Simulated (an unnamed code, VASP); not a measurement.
# SbPd3 in VASP and in the unnamed code

```
Sb Pd
1.0
    -0.02516    3.06878    3.33867
     3.15037   -0.00286    3.31636
     3.14570    3.04180    0.00182
Sb Pd
1 3
Direct
  0.49956 0.49786 0.50254
  0.74797 0.74991 0.74552
  0.24591 0.25513 0.24910
  0.99762 0.00511 0.99800
```

Alike in both runs: task single point; functional LDA; k mesh 4 × 4 × 4; occupations fermi-dirac, width 0.1 eV; no spin polarisation.

```csv
,VASP,unnamed code
version,VASP 6.6.1,unnamed code
potentials or method,"VASP PAW LDA potentials, release 64 (Sb, Pd), cutoff 520 eV","plane waves, PAW"
valence electrons in the cell,35,69
```

|  | VASP | unnamed code | unnamed code less VASP |
| --- | --- | --- | --- |
| pressure (GPa) | -4.7 | -5.0 | -0.30 |
| traceless stress, the component that is largest in VASP (GPa) | 0.63 | 0.63 | -0.007 |
| rms of the force components (eV/Å) | 0.067 | 0.066 | -0.0005 |

LDA's correlation is that of Perdew and Zunger in VASP and of Perdew and Wang (1992) in the unnamed code. Atom by atom the forces differ by 0.001 eV/Å (rms over components). VASP's potentials hold 35 valence electrons a cell and the unnamed code's 69, so a difference there can come from the potentials and not from the codes. The unnamed code's warnings: stress scf threshold loose.

The k mesh is coarse, so the values compare programs but aren't converged. Spin-orbit coupling is off throughout.
